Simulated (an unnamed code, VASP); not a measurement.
**One calculation of SiGe, two programs**

```xyz
4
Lattice="3.9206 0.0000 0.0000 -1.9603 3.3953 0.0000 0.0000 0.0000 18.6764" Properties=species:S:1:pos:R:3 pbc="T T T"
Si    0.0000    2.2635    5.0882
Si    0.0000    3.3953    9.6964
Ge    1.9603    1.1318    4.5000
Ge    1.9603    2.2635    9.1082
```

Alike in both runs: task single point; functional PBE; dispersion D3(BJ); k mesh 9 × 9 × 1; occupations gaussian, width 0.1 eV; no spin polarisation.

|  | VASP | unnamed code |
| --- | --- | --- |
| version | VASP 6.6.1 | unnamed code |
| potentials or method | VASP PAW PBE potentials, release 64 (Si, Ge_d), cutoff 410 eV | scalar-relativistic, plane waves, PAW |
| valence electrons in the cell | 36 | 36 |

```tsv
	VASP	unnamed code	unnamed code less VASP
gap on the k mesh at the Fermi level (eV)	0.45	0.45	0.000
least direct gap on the mesh (eV)	0.45	0.45	0.000
rms of the force components (eV/Å)	0.049	0.052	+0.0024
```

How long it took:

|  | VASP | unnamed code |
| --- | --- | --- |
| wall time | not given | 15 s |
| run on | 1 core | 1 thread |
| processor | Intel Xeon Platinum 8488C (Sapphire Rapids) | Arm Neoverse V1 |
| launch command | `mpirun -np 1 vasp_std > vasp.out` | `dft run input.yaml --threads 1 --pin off --max-ram 3072MiB --backend cpu --events-out ev --progress --plain --runs-dir out` |

Each time is that of a single run on a shared host, so it is rough. A time includes anything else that the run computed. The unnamed code was a development build.
